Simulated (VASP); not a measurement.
# CaF2 (Fm-3m) in VASP: further runs, part 2 of 2

VASP 6.6.1. The steps go on from the part before.

## Step 3: Single point, PBE

INCAR reads:

```
PREC     = Accurate       # precision mode
ENCUT    = 600            # plane-wave cutoff, eV
EDIFF    = 1E-6           # SCF threshold, eV
ISMEAR   = -1             # smearing method
SIGMA    = 0.02           # smearing width, eV
LREAL    = F              # projectors in reciprocal space
LASPH    = T              # aspherical terms in the spheres
NELM     = 120            # most SCF steps
ALGO     = Normal         # electronic algorithm
ISIF     = 2              # what is computed and relaxed
LWAVE    = F              # write WAVECAR
LCHARG   = F              # write CHGCAR
GGA      = PE             # functional
NBANDS   = 19             # bands
GGA_COMPAT= F
```

KPOINTS reads:

```
Automatic mesh
0
Gamma
  8 8 8
```

POSCAR reads:

```
CaF2
1.0
    0.0000000000      2.7310000000      2.7310000000
    2.7310000000      0.0000000000      2.7310000000
    2.7310000000      2.7310000000      0.0000000000
Ca F
1 2
Direct
    0.0000000000      0.0000000000      0.0000000000
    0.7500000000      0.7500000000      0.7500000000
    0.2500000000      0.2500000000      0.2500000000
```

Potentials or basis: VASP PAW PBE potentials, release 64 (Ca_sv, F).

Launch:

```bash
$ cat potpaw_PBE.64/Ca_sv/POTCAR potpaw_PBE.64/F/POTCAR > POTCAR
$ mpirun -np 1 vasp_std > vasp.out
```

OUTCAR:

```text
PREC = Accurate
   ENCUT = 600
   EDIFF = 1E-6
   ISMEAR = -1
   LREAL = F
   LASPH = T
   NELM = 120
   ISIF = 2
   GGA = PE

 ion  position               nearest neighbor table
   1  0.000  0.000  0.000-   2 2.37   2 2.37   2 2.37   2 2.37   3 2.37   3 2.37   3 2.37   3 2.37

   2  0.750  0.750  0.750-   1 2.37   1 2.37   1 2.37   1 2.37
   3  0.250  0.250  0.250-   1 2.37   1 2.37   1 2.37   1 2.37

  LATTYP: Found a face centered cubic cell.
 ALAT       =     5.4620000000

  Lattice vectors:

 A1 = (   0.0000000000,   2.7310000000,   2.7310000000)
 A2 = (   2.7310000000,   0.0000000000,   2.7310000000)
 A3 = (   2.7310000000,   2.7310000000,   0.0000000000)

Analysis of symmetry for initial positions (statically):
=====================================================================
 Subroutine PRICEL returns:
 Original cell was already a primitive cell.

 Routine SETGRP: Setting up the symmetry group for a
 face centered cubic supercell.

 Subroutine GETGRP returns: Found 48 space group operations
 (whereof 48 operations were pure point group operations)
 out of a pool of 48 trial point group operations.

The static configuration has the point symmetry O_h .

Analysis of symmetry for dynamics (positions and initial velocities):
=====================================================================
 Subroutine PRICEL returns:
 Original cell was already a primitive cell.

 Routine SETGRP: Setting up the symmetry group for a
 face centered cubic supercell.

 Subroutine GETGRP returns: Found 48 space group operations
 (whereof 48 operations were pure point group operations)
 out of a pool of 48 trial point group operations.

The dynamic configuration has the point symmetry O_h .

 Subroutine INISYM returns: Found 48 space group operations
 (whereof 48 operations are pure point group operations),
 and found     1 'primitive' translations

----------------------------------------------------------------------------------------
[... 113 lines left out ...]
   IMIX   =      4    mixing-type and parameters
     AMIX     =   0.40;   BMIX     =  1.00
     AMIX_MAG =   1.60;   BMIX_MAG =  1.00
  volume/ion in A,a.u.               =      13.58        91.64
  Fermi-wavevector in a.u.,A,eV,Ry     =   1.372398  2.593457 25.626266  1.883477
  Thomas-Fermi vector in A             =   2.498009
   LORBIT       =      0    0 simple, 1 ext, 2 COOP (PROOUT), +10 PAW based schemes
   GGA     = PE    functional components
   LHFCALC =     F    Hartree Fock is set to
   AEXX    =    0.0000 exact exchange contribution
   IVDW    =     0    specifies the selected vdW correction
   LEPSILON=     F    determine dielectric tensor
   LRPA    =     F    only Hartree local field effects (RPA)
 non-spin polarized calculation
  energy-cutoff  :      600.00
  volume of cell :       40.74
 maximum number of plane-waves:      1380
   NGX = 15   NGY = 15   NGZ = 15

 number of electron      23.9999989 magnetization

 Free energy of the ion-electron system (eV)
  ---------------------------------------------------
  ext. energy  EPLUGINS =         0.00000000
  ---------------------------------------------------
  free energy    TOTEN  =       -17.33337242 eV

  energy without entropy =      -17.33337242  energy(sigma->0) =      -17.33337242

 E-fermi :  -0.5783     XC(G=0):  -9.6313

 val. band max:       -0.9717776692   @ k =   0.5000   0.5000   0.0000
 cond. band min:       6.3085568977   @ k =   0.0000   0.0000   0.0000
 fundamental gap:      7.2803345669
 Fermi energy:        -0.5783145916

 k-point     1 :       0.0000    0.0000    0.0000
  band No.  band energies     occupation
      1     -36.9954      2.00000
      2     -20.9065      2.00000
      3     -20.1349      2.00000
      4     -17.9347      2.00000
      5     -17.9347      2.00000
      6     -17.9347      2.00000
[... 505 lines left out ...]
      6     -17.5264      2.00000
[... 11 lines left out ...]
     18      11.5479      0.00000
     19      13.2232      0.00000

 [... further k-points ...]

------------------------ aborting loop because EDIFF is reached ----------------------------------------

  FORCE on cell =-STRESS in cart. coord.  units (eV):
  Direction    XX          YY          ZZ          XY          YZ          ZX
  --------------------------------------------------------------------------------------
  -------------------------------------------------------------------------------------
  Total        0.6193783      0.6193783      0.6193783      0.0000000      0.0000000     -0.0000000
  in kB       24.3596727     24.3596727     24.3596727      0.0000000      0.0000000     -0.0000000
  external PRESSURE =      24.3596727 kB  Pullay stress =       0.0000000 kB

 VOLUME and BASIS-vectors are now :
 -----------------------------------------------------------------------------
  energy-cutoff  :      600.00
  volume of cell :       40.74
      direct lattice vectors                 reciprocal lattice vectors
     0.000000000  2.731000000  2.731000000    -0.183083120  0.183083120  0.183083120
     2.731000000  0.000000000  2.731000000     0.183083120 -0.183083120  0.183083120
     2.731000000  2.731000000  0.000000000     0.183083120  0.183083120 -0.183083120

 POSITION                                       TOTAL-FORCE (eV/Angst)
 -----------------------------------------------------------------------------------
      0.00000      0.00000      0.00000         0.000000      0.000000     -0.000000
      4.09650      4.09650      4.09650         0.000000      0.000000      0.000000
      1.36550      1.36550      1.36550        -0.000000     -0.000000     -0.000000
 -----------------------------------------------------------------------------------
    total drift:                                0.000000     -0.000000      0.000000

  FREE ENERGIE OF THE ION-ELECTRON SYSTEM (eV)
  ---------------------------------------------------
  free  energy   TOTEN  =       -17.3333724155 eV

  energy  without entropy=      -17.3333724154  energy(sigma->0) =      -17.33337242
```

stdout:

```text
POSCAR found type information on POSCAR CaF
 POSCAR found :  2 types and       3 ions
 scaLAPACK will be used
 LDA part: xc-table for (Slater+PW92), standard interpolation
 POSCAR, INCAR and KPOINTS ok, starting setup
 FFT: planning ... GRIDC
 FFT: planning ... GRID_SOFT
 FFT: planning ... GRID
 WAVECAR not read
 entering main loop
```

Run time: 10 s. Hardware: 1 thread of Intel Xeon 6975P-C (Granite Rapids), shared host; peak memory 0.19 GiB.

What came out:

```yaml
Free_energy: -17.3334 eV
Pressure: 2.4 GPa
Band_gap_on_the_k_mesh: 7.28 eV (least direct gap 7.54 eV)
```

A k mesh can miss the band edges. A hybrid or GW would open this gap; PBE tends to underestimate it.

## Step 4: Single point, r2SCAN

POSCAR is that of step 3.

INCAR.step1 reads:

```
SYSTEM = CaF2
PREC = Accurate
ENCUT = 660
ISMEAR = 0
SIGMA = 0.01
LREAL = .False.
LASPH = .True.
NELM = 120
NBANDS = 19
GGA = PE
ALGO = Normal
EDIFF = 1E-5
LWAVE = .True.
LCHARG = .False.
GGA_COMPAT = .False.
```

INCAR.step2 reads:

```
SYSTEM = CaF2
PREC = Accurate
ENCUT = 660
EDIFF = 1E-6
ISMEAR = 0
SIGMA = 0.01
LREAL = .False.
LASPH = .True.
NELM = 120
ALGO = Normal
ISIF = 2
LWAVE = .False.
LCHARG = .False.
METAGGA = R2SCAN
LMIXTAU = .True.
NBANDS = 19
ISTART = 1
GGA_COMPAT = .False.
```

KPOINTS reads:

```
Automatic mesh
0
Gamma
  8 8 8
  0 0 0
```

Potentials or basis: VASP PAW PBE potentials, release 64 (Ca_sv, F).

Launch:

```bash
$ cat potpaw_PBE.64/Ca_sv/POTCAR potpaw_PBE.64/F/POTCAR > POTCAR
$ cp INCAR.step1 INCAR
$ mpirun -np 1 vasp_std > vasp.out
$ cp INCAR.step2 INCAR
$ mpirun -np 1 vasp_std > vasp.out
```

OUTCAR:

```text
SYSTEM = CaF2
   PREC = Accurate
   ENCUT = 660
   EDIFF = 1E-6
   ISMEAR = 0
   LREAL = .False.
   LASPH = .True.
   NELM = 120
   ISIF = 2
   METAGGA = R2SCAN
   ISTART = 1

 ion  position               nearest neighbor table
   1  0.000  0.000  0.000-   2 2.37   2 2.37   2 2.37   2 2.37   3 2.37   3 2.37   3 2.37   3 2.37

   2  0.750  0.750  0.750-   1 2.37   1 2.37   1 2.37   1 2.37
   3  0.250  0.250  0.250-   1 2.37   1 2.37   1 2.37   1 2.37

  LATTYP: Found a face centered cubic cell.
 ALAT       =     5.4620000000

  Lattice vectors:

 A1 = (   0.0000000000,   2.7310000000,   2.7310000000)
 A2 = (   2.7310000000,   0.0000000000,   2.7310000000)
 A3 = (   2.7310000000,   2.7310000000,   0.0000000000)

Analysis of symmetry for initial positions (statically):
=====================================================================
 Subroutine PRICEL returns:
 Original cell was already a primitive cell.

 Routine SETGRP: Setting up the symmetry group for a
 face centered cubic supercell.

 Subroutine GETGRP returns: Found 48 space group operations
 (whereof 48 operations were pure point group operations)
 out of a pool of 48 trial point group operations.

The static configuration has the point symmetry O_h .

Analysis of symmetry for dynamics (positions and initial velocities):
=====================================================================
 Subroutine PRICEL returns:
 Original cell was already a primitive cell.

 Routine SETGRP: Setting up the symmetry group for a
 face centered cubic supercell.

 Subroutine GETGRP returns: Found 48 space group operations
 (whereof 48 operations were pure point group operations)
 out of a pool of 48 trial point group operations.

The dynamic configuration has the point symmetry O_h .

 Subroutine INISYM returns: Found 48 space group operations
 (whereof 48 operations are pure point group operations),
 and found     1 'primitive' translations

----------------------------------------------------------------------------------------

                                     Primitive cell

  volume of cell :      40.7376

  direct lattice vectors                    reciprocal lattice vectors
     0.000000000  2.731000000  2.731000000    -0.183083120  0.183083120  0.183083120
     2.731000000  0.000000000  2.731000000     0.183083120 -0.183083120  0.183083120
     2.731000000  2.731000000  0.000000000     0.183083120  0.183083120 -0.183083120

  length of vectors
     3.862217239  3.862217239  3.862217239     0.317109265  0.317109265  0.317109265

  position of ions in fractional coordinates (direct lattice)
     0.000000000  0.000000000  0.000000000
     0.750000000  0.750000000  0.750000000
     0.250000000  0.250000000  0.250000000

  ion indices of the primitive-cell ions
   primitive index   ion index
                 1           1
                 2           2
                 3           3

----------------------------------------------------------------------------------------

 KPOINTS: Automatic mesh

Automatic generation of k-mesh.
 Grid dimensions read from file:
 generate k-points for:    8    8    8

 Generating k-lattice:

  Cartesian coordinates                     Fractional coordinates (reciprocal lattice)
    -0.022885390  0.022885390  0.022885390     0.125000000  0.000000000  0.000000000
     0.022885390 -0.022885390  0.022885390     0.000000000  0.125000000  0.000000000
     0.022885390  0.022885390 -0.022885390     0.000000000  0.000000000  0.125000000

  Length of vectors
     0.039638658  0.039638658  0.039638658

  Shift w.r.t. Gamma in fractional coordinates (k-lattice)
     0.000000000  0.000000000  0.000000000

 Subroutine IBZKPT returns following result:
 ===========================================

 Found     29 irreducible k-points:

 Following reciprocal coordinates:
            Coordinates               Weight
  0.000000  0.000000  0.000000      1.000000
  0.125000  0.000000  0.000000      8.000000
  0.250000  0.000000  0.000000      8.000000
  0.375000  0.000000  0.000000      8.000000
  0.500000  0.000000  0.000000      4.000000
  0.125000  0.125000  0.000000      6.000000
[... 16 lines left out ...]
  0.500000  0.250000  0.125000     48.000000
 -0.375000  0.250000  0.125000     24.000000
 [... further k-points ...]
   k-points           NKPTS =     29   k-points in BZ     NKDIM =     29   number of bands    NBANDS=     19
   number of dos      NEDOS =    301   number of ions     NIONS =      3
   total plane-waves  NPLWV =  32768
   dimension x,y,z NGX =    32 NGY =   32 NGZ =   32
   dimension x,y,z NGXF=    64 NGYF=   64 NGZF=   64
   ions per type =               1   2
   NGX,Y,Z   is equivalent  to a cutoff of  13.77, 13.77, 13.77 a.u.
   NGXF,Y,Z  is equivalent  to a cutoff of  27.55, 27.55, 27.55 a.u.
 SYSTEM =  CaF2
   PREC   = accura    normal or accurate (medium, high low for compatibility)
   ISTART =      1    job   : 0-new  1-cont  2-samecut
   ICHARG =      0    charge: 1-file 2-atom 10-const
   ISPIN  =      1    spin polarized calculation?
   LNONCOLLINEAR =      F non collinear calculations
   LSORBIT =      F    spin-orbit coupling
   LASPH  =      T    aspherical Exc in radial PAW
   ENCUT  =  660.0 eV  48.51 Ry    6.96 a.u.   8.09  8.09  8.09*2*pi/ulx,y,z
   NELM   =    120;   NELMIN=  2; NELMDL=  0     # of ELM steps
   EDIFF  = 0.1E-05   stopping-criterion for ELM
   LREAL  =      F    real-space projection
[... 7 lines left out ...]
   TEBEG  =    0.0;   TEEND  =   0.0 temperature during run
   PSTRESS=    0.0 pullay stress
   NELECT =      24.0000    total number of electrons
   NUPDOWN=      -1.0000    fix difference up-down
   EMIN   =  10.00;   EMAX   =-10.00  energy-range for DOS
   EFERMI =   0.00;   METHOD = LEGACY
   ISMEAR =     0;   SIGMA  =   0.01  broadening in eV -4-tet -1-fermi 0-gaus
   EFERMI_NEDOS =   21; number of points for ismear=-14 and -15
   IALGO  =     38    algorithm
   IMIX   =      4    mixing-type and parameters
     AMIX     =   0.40;   BMIX     =  1.00
     AMIX_MAG =   1.60;   BMIX_MAG =  1.00
  volume/ion in A,a.u.               =      13.58        91.64
  Fermi-wavevector in a.u.,A,eV,Ry     =   1.372398  2.593457 25.626266  1.883477
  Thomas-Fermi vector in A             =   2.498009
   LORBIT       =      0    0 simple, 1 ext, 2 COOP (PROOUT), +10 PAW based schemes
   METAGGA = R2SCAN    functional components
   LHFCALC =     F    Hartree Fock is set to
   AEXX    =    0.0000 exact exchange contribution
   IVDW    =     0    specifies the selected vdW correction
   LEPSILON=     F    determine dielectric tensor
   LRPA    =     F    only Hartree local field effects (RPA)
 non-spin polarized calculation
 Gauss-broadening in eV      SIGMA  =   0.01
  energy-cutoff  :      660.00
  volume of cell :       40.74
 maximum number of plane-waves:      1588
   NGX = 17   NGY = 17   NGZ = 17

 number of electron      23.9999989 magnetization

 Free energy of the ion-electron system (eV)
  ---------------------------------------------------
  ext. energy  EPLUGINS =         0.00000000
  ---------------------------------------------------
  free energy    TOTEN  =       -25.95982498 eV

  energy without entropy =      -25.95982498  energy(sigma->0) =      -25.95982498

 E-fermi :  -1.4583     XC(G=0): -10.2437

 val. band max:       -1.5465951665   @ k =   0.5000   0.5000   0.0000
 cond. band min:       6.4048947157   @ k =   0.0000   0.0000   0.0000
 fundamental gap:      7.9514898822
 Fermi energy:        -1.4583364579

 k-point     1 :       0.0000    0.0000    0.0000
  band No.  band energies     occupation
      1     -38.7920      2.00000
      2     -22.6096      2.00000
      3     -21.8603      2.00000
      4     -18.8549      2.00000
      5     -18.8549      2.00000
      6     -18.8549      2.00000
[... 11 lines left out ...]
     18      10.6149      0.00000
     19      16.2859      0.00000

 k-point     2 :       0.1250    0.0000    0.0000
  band No.  band energies     occupation
      1     -38.7871      2.00000
      2     -22.6370      2.00000
      3     -21.8977      2.00000
      4     -18.8611      2.00000
      5     -18.8611      2.00000
      6     -18.8003      2.00000
[... 476 lines left out ...]
 k-point    24 :      -0.3750    0.2500    0.1250
  band No.  band energies     occupation
      1     -38.7526      2.00000
      2     -22.5977      2.00000
      3     -22.4109      2.00000
      4     -18.9215      2.00000
      5     -18.7357      2.00000
      6     -18.5239      2.00000
[... 11 lines left out ...]
     18      11.6528      0.00000
     19      13.7534      0.00000

 [... further k-points ...]

------------------------ aborting loop because EDIFF is reached ----------------------------------------

  FORCE on cell =-STRESS in cart. coord.  units (eV):
  Direction    XX          YY          ZZ          XY          YZ          ZX
  --------------------------------------------------------------------------------------
  -------------------------------------------------------------------------------------
  Total       -0.1823006     -0.1823006     -0.1823006      0.0000000      0.0000000     -0.0000000
  in kB       -7.1697448     -7.1697448     -7.1697448      0.0000000      0.0000000     -0.0000000
  external PRESSURE =      -7.1697448 kB  Pullay stress =       0.0000000 kB

 VOLUME and BASIS-vectors are now :
 -----------------------------------------------------------------------------
  energy-cutoff  :      660.00
  volume of cell :       40.74
      direct lattice vectors                 reciprocal lattice vectors
     0.000000000  2.731000000  2.731000000    -0.183083120  0.183083120  0.183083120
     2.731000000  0.000000000  2.731000000     0.183083120 -0.183083120  0.183083120
     2.731000000  2.731000000  0.000000000     0.183083120  0.183083120 -0.183083120

 POSITION                                       TOTAL-FORCE (eV/Angst)
 -----------------------------------------------------------------------------------
      0.00000      0.00000      0.00000         0.000000      0.000000      0.000000
      4.09650      4.09650      4.09650        -0.000000     -0.000000     -0.000000
      1.36550      1.36550      1.36550         0.000000     -0.000000      0.000000
 -----------------------------------------------------------------------------------
    total drift:                                0.000000     -0.000000      0.000000

  FREE ENERGIE OF THE ION-ELECTRON SYSTEM (eV)
  ---------------------------------------------------
  free  energy   TOTEN  =       -25.9598249835 eV

  energy  without entropy=      -25.9598249835  energy(sigma->0) =      -25.95982498
```

It took 42 s on 1 thread of Intel Xeon 6975P-C (Granite Rapids), shared host; peak memory 0.19 GiB.

Results:

* Free energy: -25.9598 eV
* Pressure: -0.7 GPa
* Band gap on the k mesh: 7.95 eV (least direct gap 8.21 eV)

Levels at points of the mesh, in eV from the valence-band top:
| k point | band 9 | band 10 | band 11 | band 12 | band 13 | band 14 | band 15 | band 16 |
| --- | --- | --- | --- | --- | --- | --- | --- | --- |
| (0.00, 0.00, 0.00) | -2.10 | -0.26 | -0.26 | -0.26 | 7.95 | 10.01 | 10.01 | 12.16 |
| (0.50, 0.00, 0.00) | -1.27 | -1.24 | -0.84 | -0.84 | 10.20 | 10.20 | 10.67 | 11.23 |
| (0.50, 0.50, 0.00) | -1.65 | -0.35 | -0.35 | 0.00 | 8.76 | 10.44 | 10.93 | 11.80 |

Caveat: the PAW data sets were made with another functional, which shifts forces and pressure a little.

## Step 5: Summary

```csv
level,k mesh,cutoff (eV),smearing,gap on the mesh (eV),pressure (GPa)
PBE,6 × 6 × 6,600,gaussian 0.01 eV,7.28,2.4
PBE,8 × 8 × 8,600,fermi-dirac 0.02 eV,7.28,2.4
r2SCAN,8 × 8 × 8,660,gaussian 0.01 eV,7.95,-0.7
```

Alike in all rows: task single point; potentials or basis VASP PAW PBE potentials, release 64 (Ca_sv, F); no spin polarisation; cell as given.

On the cell as given the gap runs from 7.28 eV (PBE) to 7.95 eV (r2SCAN); the meshes differ, which moves gaps too. The pressure there spans -0.7 GPa (r2SCAN) to 2.4 GPa (PBE); a positive pressure means that this level wants a larger cell, a negative one a smaller.

Caveats: the PAW data sets were made with another functional, which shifts forces and pressure a little (at least some runs).

Absolute energies hang on the potentials; compare differences alone.
